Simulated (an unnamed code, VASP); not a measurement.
## AlN in VASP and in the unnamed code

The input INCAR:

```
SYSTEM = AlN
  PREC = Accurate
  ENCUT = 600
  EDIFF = 1E-6
  ISMEAR = 0
  SIGMA = 0.02
  LREAL = .FALSE.
  LASPH = .TRUE.
  NELM = 120
  ALGO = Normal
  ISIF = 2
  LWAVE = .FALSE.
  LCHARG = .TRUE.
  GGA = CA
  LELF = .TRUE.
  LVHAR = .TRUE.
  NBANDS = 11
  GGA_COMPAT = .FALSE.
```

KPOINTS

```
regular mesh
0
G
  10 10 10
  0 0 0
```

POSCAR

```
AlN
1.0
    0.0000000000      2.1839935600      2.1839935600
    2.1839935600      0.0000000000      2.1839935600
    2.1839935600      2.1839935600      0.0000000000
Al N
1 1
Direct
    0.0000000000      0.0000000000      0.0000000000
    0.2500000000      0.2500000000      0.2500000000
```

Input for the unnamed code:

```yaml
crystal:
  lattice:
    - [0.0, 2.18399356, 2.18399356]
    - [2.18399356, 0.0, 2.18399356]
    - [2.18399356, 2.18399356, 0.0]
  atoms:
    - { symbol: Al, position: [0.0, 0.0, 0.0] }
    - { symbol: "N", position: [0.25, 0.25, 0.25] }
basis:
  ecutwfc: 420
kpoints:
  mp_grid: { grid: [10, 10, 10] }
hamiltonian:
  xc: lda
  pseudopotentials: { kind: paw, paw: { folder: soft_1 } }
scf:
  occupations: { method: gaussian, width: 0.02 }
output:
  forces: true
  stress: true
  eigenvalues: true
```

Alike in both runs: task single point; functional LDA; k mesh 10 × 10 × 10; occupations gaussian, width 0.02 eV; no spin polarisation.

```csv
,VASP,unnamed code
version,VASP 6.6.1,unnamed code
potentials or method,"VASP PAW LDA potentials, release 64 (Al, N), cutoff 600 eV","scalar-relativistic, plane waves, PAW"
valence electrons in the cell,8,8
```

```tsv
	VASP	unnamed code	unnamed code less VASP
gap on the k mesh at the Fermi level (eV)	3.22	3.24	+0.018
least direct gap on the mesh (eV)	4.23	4.23	-0.007
pressure (GPa)	-3.1	-3.6	-0.51
```

LDA's correlation is that of Perdew and Zunger in VASP and of Perdew and Wang (1992) in the unnamed code.

How long it took:

|  | VASP | unnamed code |
| --- | --- | --- |
| wall time | not given | 0.54 s |
| run on | 1 core | 2 threads |
| processor | Intel Xeon 6975P-C | Intel Xeon Platinum 8488C (Sapphire Rapids) |
| launch command | `mpirun -np 1 vasp_std > vasp.out` | `dft run input.yaml --threads 2 --pin off --max-ram 6144MiB --backend cpu --events-out ev --progress --plain --runs-dir out` |

Each run was timed once on a host shared with other jobs, which can slow it. A time includes anything else that the run computed. The unnamed code was a development build.
